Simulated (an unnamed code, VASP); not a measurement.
# Ti2Ga in VASP and in the unnamed code

```xyz
6
Lattice="4.7719 0.0000 0.0000 -2.3859 4.1326 0.0000 0.0000 0.0000 5.7828" Properties=species:S:1:pos:R:3 pbc="T T T"
Ti    0.0000    2.7550    4.3371
Ti    2.3859    1.3775    1.4457
Ti    0.0000    0.0000    0.0000
Ti    0.0000    0.0000    2.8914
Ga    0.0000    2.7550    1.4457
Ga    2.3859    1.3775    4.3371
```

Change from the starting cell: equal strain along all axes, cell held: +6.0 %.

Alike in both runs: task single point; functional r2SCAN; k mesh 12 × 12 × 8; occupations gaussian, width 0.1 eV; no spin polarisation.

```csv
,VASP,unnamed code
version,VASP 6.6.1,unnamed code
potentials or method,"VASP PAW PBE potentials, release 64 (Ti_sv, Ga_d)","scalar-relativistic, plane waves, PAW"
plane-wave cutoff (eV),520,500
valence electrons in the cell,74,74
```

|  | VASP | unnamed code | unnamed code less VASP |
| --- | --- | --- | --- |
| gap on the k mesh at the Fermi level (eV) | none | none | - |
| pressure (GPa) | -15.6 | -15.9 | -0.21 |
| traceless stress, the component that is largest in VASP (GPa) | 1.10 | 1.11 | +0.015 |

VASP's potentials were made for PBE, not for r2SCAN. A gap of «none» marks a metal or a gap that the smearing closes. With one functional, cell and mesh, what is left measures potentials, basis and numerics.

Time and hardware:

- unnamed code: 74 s of wall time on 1 thread of an Arm Neoverse V2, started by `dft run input.yaml --threads 1 --pin off --max-ram 2560MiB --backend cpu --events-out ev --progress --plain --runs-dir out`.

Each time is that of a single run on a shared host, so it is rough. A run may also have computed things that aren't shown. The unnamed code was a development build.
